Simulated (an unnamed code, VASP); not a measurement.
## One calculation of AlCo, two programs

INCAR

```
  PREC = Accurate
  ENCUT = 520
  EDIFF = 1E-6
  ISMEAR = 0
  SIGMA = 0.15
  LREAL = False
  LASPH = True
  NELM = 60
  ALGO = Fast
  ISIF = 2
  LWAVE = False
  LCHARG = False
  GGA = PE
  NBANDS = 13
```

File KPOINTS:

```
Automatic mesh
0
Gamma
  22 22 22
```

The input POSCAR:

```
AlCo
1.0
    2.5667121685      0.0000000000      0.0000000000
    0.0000000000      2.8519024094      0.0000000000
    0.0000000000      0.0000000000      2.8519024094
Al Co
1 1
Direct
    0.0000000000      0.0000000000      0.0000000000
    0.5000000000      0.5000000000      0.5000000000
```

Input for the unnamed code:

```yaml
crystal:
  lattice:
    - [2.5667121685, 0.0, 0.0]
    - [0.0, 2.8519024094, 0.0]
    - [0.0, 0.0, 2.8519024094]
  atoms:
    - { symbol: Al, position: [0.0, 0.0, 0.0] }
    - { symbol: Co, position: [0.5, 0.5, 0.5] }
basis:
  ecutwfc: 420
kpoints:
  mp_grid: { grid: [22, 22, 22] }
hamiltonian:
  xc: pbe
scf:
  occupations: { method: gaussian, width: 0.15 }
output:
  forces: true
  stress: true
  eigenvalues: true
```

Change from the starting cell: strain -0.1000 x Voigt [1, 0, 0, 0, 0, 0], atoms carried along.

Alike in both runs: task single point; functional PBE; k mesh 22 × 22 × 22; occupations gaussian, width 0.15 eV; no spin polarisation.

|  | VASP | unnamed code |
| --- | --- | --- |
| version | VASP 6.6.1 | unnamed code |
| potentials or method | VASP PAW PBE potentials, release 64 (Al, Co) | scalar-relativistic, plane waves, PAW |
| plane-wave cutoff (eV) | 520 | 420 |
| valence electrons in the cell | 12 | 20 |

```csv
,VASP,unnamed code,unnamed code less VASP
gap on the k mesh at the Fermi level (eV),none,none,-
pressure (GPa),25.3,25.7,+0.42
"traceless stress, the component that is largest in VASP (GPa)",20.86,20.90,+0.041
```

A gap of «none» marks a metal or a gap that the smearing closes. VASP's potentials hold 12 valence electrons a cell and the unnamed code's 20, so a difference there can come from the potentials and not from the codes.

Run times:

|  | unnamed code | VASP |
| --- | --- | --- |
| wall time | 20 s | not given |
| run on | 1 thread | 1 core |
| processor | Arm Neoverse V1 | AMD EPYC 9R45 (Zen 5) |
| launch command | `dft run input.yaml --threads 1 --pin off --max-ram 2560MiB --backend cpu --events-out ev --progress --plain --runs-dir out` | `mpirun -np 1 vasp_std > vasp.out` |

Each run was timed once on a shared host, so it is rough. A time includes anything else that the run computed. The unnamed code was a development build. These times show the scale of the cost.
